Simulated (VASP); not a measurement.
Write the native input for VASP 6.6.1 that does the following.

- Task: relaxation of volume and atoms at fixed shape
- Functional: PBEsol
- Potentials or basis: VASP PAW PBE potentials, release 64 (Hg, Te)
- Cutoff: 600 eV
- k mesh: 1 × 1 × 1, shifted
- Occupations: fermi-dirac, width 0.05 eV
- Spin: no spin polarisation
- Dipole correction: no
- Further INCAR settings: LREAL = Auto; ALGO = Normal; EDIFF = 1e-07; IBRION = 2; EDIFFG = -0.03; NSW = 100; ISIF = 8

The structure of HgTe lies in POSCAR:

```
HgTe
1.0
   13.0204130000      0.0000000000      0.0000000000
    0.0000000000     13.0204130000      0.0000000000
    0.0000000000      0.0000000000     13.0204130000
Hg Te
32 32
Direct
    0.0000000000      0.0000000000      0.0000000000
    0.0000000000      0.0000000000      0.5000000000
    0.0000000000      0.5000000000      0.0000000000
    0.0000000000      0.5000000000      0.5000000000
    0.5000000000      0.0000000000      0.0000000000
    0.5000000000      0.0000000000      0.5000000000
    0.5000000000      0.5000000000      0.0000000000
    0.5000000000      0.5000000000      0.5000000000
    0.2500000000      0.2500000000      0.0000000000
    0.2500000000      0.2500000000      0.5000000000
    0.2500000000      0.7500000000      0.0000000000
    0.2500000000      0.7500000000      0.5000000000
    0.7500000000      0.2500000000      0.0000000000
    0.7500000000      0.2500000000      0.5000000000
    0.7500000000      0.7500000000      0.0000000000
    0.7500000000      0.7500000000      0.5000000000
    0.2500000000      0.0000000000      0.2500000000
    0.2500000000      0.0000000000      0.7500000000
    0.2500000000      0.5000000000      0.2500000000
    0.2500000000      0.5000000000      0.7500000000
    0.7500000000      0.0000000000      0.2500000000
    0.7500000000      0.0000000000      0.7500000000
    0.7500000000      0.5000000000      0.2500000000
    0.7500000000      0.5000000000      0.7500000000
    0.0000000000      0.2500000000      0.2500000000
    0.0000000000      0.2500000000      0.7500000000
    0.0000000000      0.7500000000      0.2500000000
    0.0000000000      0.7500000000      0.7500000000
    0.5000000000      0.2500000000      0.2500000000
    0.5000000000      0.2500000000      0.7500000000
    0.5000000000      0.7500000000      0.2500000000
    0.5000000000      0.7500000000      0.7500000000
    0.1250000000      0.1250000000      0.1250000000
    0.1250000000      0.1250000000      0.6250000000
    0.1250000000      0.6250000000      0.1250000000
    0.1250000000      0.6250000000      0.6250000000
    0.6250000000      0.1250000000      0.1250000000
    0.6250000000      0.1250000000      0.6250000000
    0.6250000000      0.6250000000      0.1250000000
    0.6250000000      0.6250000000      0.6250000000
    0.3750000000      0.3750000000      0.1250000000
    0.3750000000      0.3750000000      0.6250000000
    0.3750000000      0.8750000000      0.1250000000
    0.3750000000      0.8750000000      0.6250000000
    0.8750000000      0.3750000000      0.1250000000
    0.8750000000      0.3750000000      0.6250000000
    0.8750000000      0.8750000000      0.1250000000
    0.8750000000      0.8750000000      0.6250000000
    0.3750000000      0.1250000000      0.3750000000
    0.3750000000      0.1250000000      0.8750000000
    0.3750000000      0.6250000000      0.3750000000
    0.3750000000      0.6250000000      0.8750000000
    0.8750000000      0.1250000000      0.3750000000
    0.8750000000      0.1250000000      0.8750000000
    0.8750000000      0.6250000000      0.3750000000
    0.8750000000      0.6250000000      0.8750000000
    0.1250000000      0.3750000000      0.3750000000
    0.1250000000      0.3750000000      0.8750000000
    0.1250000000      0.8750000000      0.3750000000
    0.1250000000      0.8750000000      0.8750000000
    0.6250000000      0.3750000000      0.3750000000
    0.6250000000      0.3750000000      0.8750000000
    0.6250000000      0.8750000000      0.3750000000
    0.6250000000      0.8750000000      0.8750000000
```

These files were run (other wordings do the same):

INCAR

```
SYSTEM = HgTe
  PREC = Accurate
  ENCUT = 600
  EDIFF = 1E-7
  ISMEAR = -1
  SIGMA = 0.05
  LREAL = Auto
  LASPH = .True.
  NELM = 80
  ALGO = Normal
  ISIF = 8
  LWAVE = .False.
  LCHARG = .False.
  GGA = PS
  IBRION = 2
  NSW = 100
  EDIFFG = -0.03
  LUSENCCL = .False.
```

KPOINTS

```
Automatic mesh
0
Gamma
  1 1 1
  0.5 0.5 0.5
```

Potentials or basis: VASP PAW PBE potentials, release 64 (Hg, Te).

Command:

```bash
$ cat potpaw_PBE.64/Hg/POTCAR potpaw_PBE.64/Te/POTCAR > POTCAR
$ mpirun -np 1 vasp_std > vasp.out
```

It gave:

```json
{"Relaxed volume": "34.91 Å³/atom", "Relaxed cell": "a = 13.073 Å, b = 13.073 Å, c = 13.073 Å, α = 90.00°, β = 90.00°, γ = 90.00°", "Space group after relaxing (to 0.1 Å)": "F-43m (No. 216)", "Energy gained by relaxing": "0.5 meV/atom", "Ionic steps": "2", "Pressure after relaxing": "0.0 GPa", "Band gap on the k mesh": "1.30 eV"}
```

Caveat: the PAW data sets were made with another functional, which shifts forces and pressure a little; spin-orbit coupling is left out, which moves the levels of the heavy elements; a shifted mesh leaves out Γ, where band edges can lie.

Run time: 5 min on 1 × NVIDIA H100 80GB with 1 thread of Intel Xeon 8481C, on a shared host, peak memory 2.6 GiB.
